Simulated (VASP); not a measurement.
# Li14Nb16AlO48 (a cell with a defect) in VASP: further runs, part 2 of 2

VASP 6.6.1. Earlier steps stand in the parts before.

## (3) Single point, PBE

The input, INCAR:

```
SYSTEM = Li14Nb16AlO48
ALGO = Normal
EDIFF = 1E-6
ENCUT = 650
GGA = PE
GGA_COMPAT = .FALSE.
ISIF = 2
ISMEAR = -1
LASPH = .TRUE.
LCHARG = .FALSE.
LREAL = Auto
LWAVE = .FALSE.
NBANDS = 316
NELECT = 540.0
NELM = 120
PREC = Accurate
SIGMA = 0.01
```

The input, KPOINTS:

```
k-points
0
G
  1 1 1
  0 0 0
```

The input, POSCAR:

```
Li14Nb16AlO48
1.0
    5.1899002700      2.9963903200      9.3444465000
   -5.1899002700      2.9963903200      9.3444465000
    0.0000000000     -5.9927806400      9.3444465000
Li Nb O Al
14 16 48 1
Direct
    0.3560876917      0.3595270641      0.3618388954
    0.1124176126      0.1101859705      0.1059301616
    0.1102472638      0.1149059275      0.6084834506
    0.3583688097      0.8620347501      0.3514964988
    0.1084755978      0.6123698662      0.1069819520
    0.3579299788      0.8633202298      0.8611170028
    0.1105275277      0.6071463192      0.6100101417
    0.8570053122      0.3587525779      0.3569530243
    0.6098195294      0.1061740133      0.1091658714
    0.8635986623      0.3603132687      0.8563343414
    0.6082211299      0.1115915482      0.6071578386
    0.8591136651      0.8578107499      0.3571850574
    0.6109558252      0.6113731743      0.1107545598
    0.8593963243      0.8554343985      0.8629985793
    0.4999466274      0.5014393343      0.4957058135
    0.2406191079      0.2538733125      0.2598647264
    0.4992624148      0.5010435666      1.0013510456
    0.2509216697      0.2498308973      0.7479594889
    0.5078008679      0.9992638763      0.4925228184
    0.2480976883      0.7497142637      0.2487167750
    0.5028094051      0.9974042656      0.9966279561
    0.2556546387      0.7644626817      0.7350316871
    0.9940505746      0.5036448120      0.5011790251
    0.7492363876      0.2501019408      0.2478566767
    0.9970882954      0.5008926334      0.9990992353
    0.7586829165      0.2446391274      0.7495074040
    0.9972941649      0.9978199939      0.4991248525
    0.7467504579      0.7452537047      0.2534826354
    0.9986032774      0.9967539163      1.0025950124
    0.7477119141      0.7482155846      0.7485880005
    0.1420502469      0.3206338326      0.4416142115
    0.3203909062      0.4442499336      0.1431873553
    0.4446609794      0.1373005453      0.3202538178
    0.1968732590      0.0705737222      0.3871971435
    0.3879152748      0.2205960674      0.0517825554
    0.0698331740      0.3885489322      0.1965766439
    0.1428927236      0.3223797949      0.9445970762
    0.3215031752      0.4448818466      0.6424314341
    0.4470896774      0.1393228771      0.8193299900
    0.1932171621      0.0732686144      0.8899003187
    0.3899198889      0.1937881818      0.5708226979
    0.0731492692      0.3913384278      0.6921540581
    0.1395012510      0.8213771669      0.4430176824
    0.3221260764      0.9483406144      0.1386173037
    0.4433482186      0.6407127048      0.3198579711
    0.1952350648      0.5717326656      0.3866591858
    0.3903253983      0.6995937689      0.0686236101
    0.0688913917      0.8924434404      0.1939058769
    0.1354341288      0.8222155339      0.9454104062
    0.3219745088      0.9418552064      0.6402710787
    0.4318352851      0.6342143185      0.8341341045
    0.2120040074      0.5579324274      0.8896209290
    0.3809738447      0.6961529262      0.5701312020
    0.0675881428      0.8899771634      0.6966609768
    0.6389660792      0.3206992698      0.4462734618
    0.8214908235      0.4435550448      0.1392630974
    0.9442564183      0.1398303634      0.3202735515
    0.6939056361      0.0696260100      0.3919088607
    0.8861115835      0.1983334347      0.0692285568
    0.5684795957      0.3903671173      0.1996004995
    0.6318640974      0.3229658688      0.9447753235
    0.8301098494      0.4336766054      0.6423544814
    0.9414988329      0.1400959574      0.8207731027
    0.6969634829      0.0701666600      0.8887986486
    0.8869831933      0.1974452805      0.5682073458
    0.5558334603      0.3829386158      0.7134989279
    0.6448050868      0.8286995646      0.4325164276
    0.8205806642      0.9457431849      0.1376403932
    0.9420450215      0.6395700377      0.3213171262
    0.6935015939      0.5679165217      0.3855580856
    0.8937914182      0.6918461119      0.0712475513
    0.5707494494      0.8933751094      0.1916974313
    0.6408908826      0.8201646551      0.9430319596
    0.8196652554      0.9435129146      0.6376625861
    0.9458644314      0.6402884246      0.8201349856
    0.6968500655      0.5683655156      0.8914393903
    0.8908147732      0.6928972899      0.5694540983
    0.5695276800      0.8860840519      0.6962559042
    0.3780758252      0.3854114189      0.8746383528
```

Potentials or basis: VASP PAW PBE potentials, release 64 (Li_sv, Nb_sv, O, Al).

The run is started by

```
cat potpaw_PBE.64/Li_sv/POTCAR potpaw_PBE.64/Nb_sv/POTCAR potpaw_PBE.64/O/POTCAR potpaw_PBE.64/Al/POTCAR > POTCAR
mpirun -np 1 vasp_gam > vasp.out
```

Wall time 36 min (1 thread of Intel Xeon 8259CL, shared host); peak memory 1.7 GiB.

The run converged. Its results:

* Free energy: -643.4739 eV
* Largest force: 0.870 eV/Å

Forces in eV/Å, atoms in the order of the input:
```
Li  -0.006  0.062  0.029
Li  -0.021 -0.021  0.007
Li   0.027 -0.068 -0.007
Li  -0.004 -0.036  0.012
Li   0.004  0.034  0.022
Li   0.018 -0.005 -0.032
Li   0.009  0.012  0.025
Li   0.021 -0.034 -0.018
Li  -0.009  0.041  0.047
Li  -0.002 -0.040 -0.016
Li   0.009  0.003  0.022
Li  -0.022  0.025  0.018
Li  -0.007 -0.026 -0.117
Li   0.011  0.070  0.040
Nb   0.016  0.060  0.067
Nb  -0.036 -0.038  0.088
Nb  -0.015  0.075 -0.111
Nb  -0.003 -0.003  0.040
Nb  -0.025 -0.017  0.028
Nb   0.005  0.003  0.024
Nb   0.046 -0.047  0.038
Nb   0.101  0.015  0.031
Nb  -0.010  0.010  0.059
Nb  -0.023 -0.026  0.000
Nb  -0.073 -0.043  0.030
Nb  -0.045 -0.019  0.060
Nb   0.005 -0.010  0.050
Nb  -0.012  0.022  0.056
Nb   0.009  0.010  0.031
Nb   0.001 -0.001  0.030
O   -0.008 -0.007  0.000
O   -0.001 -0.006 -0.004
O    0.003  0.010 -0.014
O   -0.010  0.008 -0.006
O   -0.005 -0.052 -0.060
O   -0.011  0.012 -0.003
O    0.018  0.037  0.099
O    0.024 -0.074  0.122
O   -0.041 -0.009  0.080
O   -0.007  0.009  0.017
O   -0.009  0.001  0.016
O    0.001  0.007  0.022
O   -0.005  0.009 -0.009
O    0.018 -0.015 -0.015
O    0.013 -0.015 -0.034
O   -0.001 -0.010  0.003
O    0.015 -0.023  0.015
O   -0.004  0.014 -0.021
O   -0.002  0.014 -0.016
O    0.016  0.034  0.020
O   -0.115  0.078  0.112
O   -0.016  0.033 -0.038
O   -0.025  0.127 -0.036
O    0.059  0.035  0.035
O   -0.005  0.010 -0.003
O   -0.013 -0.004 -0.020
O   -0.013 -0.027  0.014
O   -0.008  0.000 -0.001
O    0.027  0.000  0.008
O    0.011  0.025 -0.007
O    0.106  0.022  0.096
O    0.006  0.015  0.005
O    0.002 -0.005 -0.001
O   -0.029  0.002 -0.002
O   -0.001 -0.033  0.016
O   -0.020 -0.032  0.017
O    0.007  0.025 -0.018
O    0.020 -0.007 -0.022
O    0.000  0.000 -0.019
O   -0.014 -0.013 -0.003
O    0.005 -0.004 -0.014
O    0.001  0.020 -0.001
O    0.014 -0.003 -0.031
O    0.017 -0.019  0.021
O   -0.010 -0.002 -0.025
O   -0.020  0.019 -0.007
O    0.000  0.016 -0.019
O   -0.012  0.021  0.008
Al   0.056 -0.250 -0.831
```

Levels at points of the mesh, in eV from the Fermi level:
```tsv
k point	band 267	band 268	band 269	band 270	band 271	band 272	band 273	band 274
(0.00, 0.00, 0.00)	-0.40	-0.35	-0.31	-0.26	3.23	3.26	3.28	3.37
```

Caveat: the k points lie up to 0.73 Å⁻¹ apart; the cell carries a net charge on a neutralising background, which shifts energy and pressure; the cell is charged against a uniform background, so pressure and absolute levels hang on convention.
